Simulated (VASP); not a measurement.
# SnSe2 in VASP: relaxation of the atoms with PBE+D3(BJ)

Aim: the relaxation of the atoms of SnSe2 with PBE+D3(BJ).

Everything below comes from runs of VASP 6.6.1. Logs are shortened: lines on timing, memory, paths and dates and some standing lists are left out, and cuts for length are marked.

### 1 The cell of the first run

The cell holds a slab with vacuum, 3 atoms: a = 3.824 Å, b = 3.824 Å, c = 23.202 Å, α = 90.00°, β = 90.00°, γ = 120.00°.

### 2 Relaxation of the atoms, PBE+D3(BJ)

INCAR reads:

```
SYSTEM = SnSe2
  PREC = Accurate
  ENCUT = 520
  EDIFF = 1E-6
  ISMEAR = 0
  SIGMA = 0.05
  LREAL = .False.
  LASPH = .True.
  NELM = 100
  ALGO = Normal
  ISIF = 2
  LWAVE = .False.
  LCHARG = .False.
  LDIPOL = .True.
  IDIPOL = 3
  DIPOL = 0.5 0.5 0.500
  GGA = PE
  IVDW = 12
  IBRION = 2
  NSW = 60
  EDIFFG = -0.04
```

KPOINTS reads:

```
Automatic mesh
0
Gamma
  9 9 1
  0 0 0
```

POSCAR reads:

```
SnSe2
1.0
    3.8244691777      0.0000000000      0.0000000000
   -1.9122345888      3.3120874638      0.0000000000
    0.0000000000      0.0000000000     23.2019717807
Se Sn
2 1
Direct
    0.6666666667      0.3333333333      0.4309978520
    0.3333333333      0.6666666667      0.5690021480
    0.0000000000      0.0000000000      0.5000000091
```

Potentials or basis: VASP PAW PBE potentials, release 64 (Se, Sn_d).

Started as:

```bash
$ cat potpaw_PBE.64/Se/POTCAR potpaw_PBE.64/Sn_d/POTCAR > POTCAR
$ mpirun -np 1 vasp_std > vasp.out
```

OUTCAR:

```text
SYSTEM = SnSe2
   PREC = Accurate
   ENCUT = 520
   EDIFF = 1E-6
   ISMEAR = 0
   LREAL = .False.
   LASPH = .True.
   NELM = 100
   ISIF = 2
   GGA = PE
   IVDW = 12
   IBRION = 2
   NSW = 60
   EDIFFG = -0.04
 IVDW          = 12

 ion  position               nearest neighbor table
   1  0.667  0.333  0.431-   3 2.73   3 2.73   3 2.73
   2  0.333  0.667  0.569-   3 2.73   3 2.73   3 2.73
   3  0.000  0.000  0.500-   2 2.73   2 2.73   2 2.73   1 2.73   1 2.73   1 2.73

  LATTYP: Found a hexagonal cell.
 ALAT       =     3.8244691777
 C/A-ratio  =     6.0667168966

  Lattice vectors:

 A1 = (   3.8244691777,   0.0000000000,   0.0000000000)
 A2 = (  -1.9122345888,   3.3120874638,   0.0000000000)
 A3 = (   0.0000000000,   0.0000000000,  23.2019717807)

Analysis of symmetry for initial positions (statically):
=====================================================================
 Subroutine PRICEL returns:
 Original cell was already a primitive cell.

 Routine SETGRP: Setting up the symmetry group for a
 hexagonal supercell.

 Subroutine GETGRP returns: Found 12 space group operations
 (whereof 12 operations were pure point group operations)
 out of a pool of 24 trial point group operations.

The static configuration has the point symmetry D_3d.

Analysis of symmetry for dynamics (positions and initial velocities):
=====================================================================
 Subroutine PRICEL returns:
 Original cell was already a primitive cell.

 Routine SETGRP: Setting up the symmetry group for a
 hexagonal supercell.

 Subroutine GETGRP returns: Found 12 space group operations
 (whereof 12 operations were pure point group operations)
 out of a pool of 24 trial point group operations.

The dynamic configuration has the point symmetry D_3d.

 Subroutine INISYM returns: Found 12 space group operations
 (whereof 12 operations are pure point group operations),
 and found     1 'primitive' translations

----------------------------------------------------------------------------------------

                                     Primitive cell

[... 79 lines left out ...]
   EDIFF  = 0.1E-05   stopping-criterion for ELM
   LREAL  =      F    real-space projection
   EDIFFG = -.4E-01   stopping-criterion for IOM
   NSW    =     60    number of steps for IOM
   IBRION =      2    ionic relax: 0-MD 1-quasi-New 2-CG
   NFREE  =      1    steps in history (QN), initial steepest desc. (CG)
   ISIF   =      2    stress and relaxation
   ISYM   =      2    0-nonsym 1-usesym 2-fastsym
   POTIM  = 0.5000    time-step for ionic-motion
   TEBEG  =    0.0;   TEEND  =   0.0 temperature during run
   PSTRESS=    0.0 pullay stress
   NELECT =      26.0000    total number of electrons
   NUPDOWN=      -1.0000    fix difference up-down
   EMIN   =  10.00;   EMAX   =-10.00  energy-range for DOS
   EFERMI =   0.00;   METHOD = LEGACY
   ISMEAR =     0;   SIGMA  =   0.05  broadening in eV -4-tet -1-fermi 0-gaus
   EFERMI_NEDOS =   21; number of points for ismear=-14 and -15
   IALGO  =     38    algorithm
   IMIX   =      4    mixing-type and parameters
     AMIX     =   0.40;   BMIX     =  1.00
     AMIX_MAG =   1.60;   BMIX_MAG =  1.00
  volume/ion in A,a.u.               =      97.97       661.11
  Fermi-wavevector in a.u.,A,eV,Ry     =   0.729458  1.378475  7.239772  0.532108
  Thomas-Fermi vector in A             =   1.821184
   LORBIT       =      0    0 simple, 1 ext, 2 COOP (PROOUT), +10 PAW based schemes
   GGA     = PE    functional components
   LHFCALC =     F    Hartree Fock is set to
   AEXX    =    0.0000 exact exchange contribution
   IVDW    =    12    specifies the selected vdW correction
   LEPSILON=     F    determine dielectric tensor
   LRPA    =     F    only Hartree local field effects (RPA)
 conjugate gradient relaxation of ions
 non-spin polarized calculation
 Gauss-broadening in eV      SIGMA  =   0.05
  energy-cutoff  :      520.00
  volume of cell :      293.90
 maximum number of plane-waves:      7953
   NGX = 15   NGY = 15   NGZ = 87

 number of electron      26.0000003 magnetization

 dipolmoment           0.000000      0.000000     -0.000001 electrons x Angstroem

 Free energy of the ion-electron system (eV)
  ---------------------------------------------------
  ext. energy  EPLUGINS =         0.00000000
  ---------------------------------------------------
  free energy    TOTEN  =       -11.85398339 eV

  energy without entropy =      -11.85398339  energy(sigma->0) =      -11.85398339

 E-fermi :  -3.0890     XC(G=0):  -2.9782

 val. band max:       -3.3182002749   @ k =   0.1111  -0.0000   0.0000
 cond. band min:      -2.4983302670   @ k =   0.4444  -0.0000   0.0000
 fundamental gap:      0.8198700078
 Fermi energy:        -3.0890041664

 k-point     1 :       0.0000    0.0000    0.0000
  band No.  band energies     occupation
      1     -24.4887      2.00000
      2     -24.4887      2.00000
      3     -24.4494      2.00000
      4     -24.4400      2.00000
      5     -24.4400      2.00000
      6     -16.8302      2.00000
[... 217 lines left out ...]
      4     -24.4421      2.00000
      5     -24.4195      2.00000
      6     -14.9588      2.00000
[... 9 lines left out ...]
     16       1.8769      0.00000
     17       3.2519      0.00000

------------------------ aborting loop because EDIFF is reached ----------------------------------------

 vacuum level on the upper side and lower side of the slab       (xc-potential included)        -0.013        -0.013

 Edisp (eV)   -0.75769

 E8    (eV) :    -0.3535

  FORCE on cell =-STRESS in cart. coord.  units (eV):
  Direction    XX          YY          ZZ          XY          YZ          ZX
  --------------------------------------------------------------------------------------
  -------------------------------------------------------------------------------------
  Total       0.01950     0.01950     0.01380     0.00000    -0.00000     0.00000
  in kB       0.10631     0.10631     0.07524     0.00000    -0.00000     0.00000
  external pressure =        0.10 kB  Pullay stress =        0.00 kB

 VOLUME and BASIS-vectors are now :
 -----------------------------------------------------------------------------
  energy-cutoff  :      520.00
  volume of cell :      293.90
      direct lattice vectors                 reciprocal lattice vectors
     3.824469178  0.000000000  0.000000000     0.261474195  0.150962197  0.000000000
    -1.912234589  3.312087464  0.000000000     0.000000000  0.301924394  0.000000000
     0.000000000  0.000000000 23.201971781     0.000000000  0.000000000  0.043099785

 POSITION                                       TOTAL-FORCE (eV/Angst)
 -----------------------------------------------------------------------------------
      1.91223      1.10403     10.00000         0.000000     -0.000000     -0.009141
     -0.00000      2.20806     13.20197        -0.000000      0.000000      0.009141
      0.00000      0.00000     11.60099        -0.000000      0.000000      0.000000
 -----------------------------------------------------------------------------------
    total drift:                               -0.000000     -0.000000     -0.000212

  FREE ENERGIE OF THE ION-ELECTRON SYSTEM (eV)
  ---------------------------------------------------
  free  energy   TOTEN  =       -12.6116770209 eV

  energy  without entropy=      -12.6116770209  energy(sigma->0) =      -12.61167702

 reached required accuracy - stopping structural energy minimisation

 vacuum level on the upper side and lower side of the slab         2.540         2.540
```

Wall time 1.8 min (1 thread of Intel Xeon 8481C, shared host); peak memory 0.4 GiB.

Results:

```
Free energy                  : -12.6117 eV
Largest force after relaxing : 0.009 eV/Å
Band gap on the k mesh       : 0.82 eV (least direct gap 1.16 eV)
Dispersion energy per atom   : -0.253 eV
```

Forces on the atoms (eV/Å):
```
Se   0.000  0.000 -0.009
Se   0.000  0.000  0.009
Sn   0.000  0.000  0.000
```

Final structure:
```xyz
3
Lattice="3.8245 0.0000 0.0000 -1.9122 3.3121 0.0000 0.0000 0.0000 23.2020" Properties=species:S:1:pos:R:3 pbc="T T T"
Se    1.9122    1.1040   10.0000
Se    0.0000    2.2081   13.2020
Sn    0.0000    0.0000   11.6010
```

Caveat: the relaxation stopped at its first step, so nothing moved; spin-orbit coupling is left out, which moves the levels of the heavy elements.
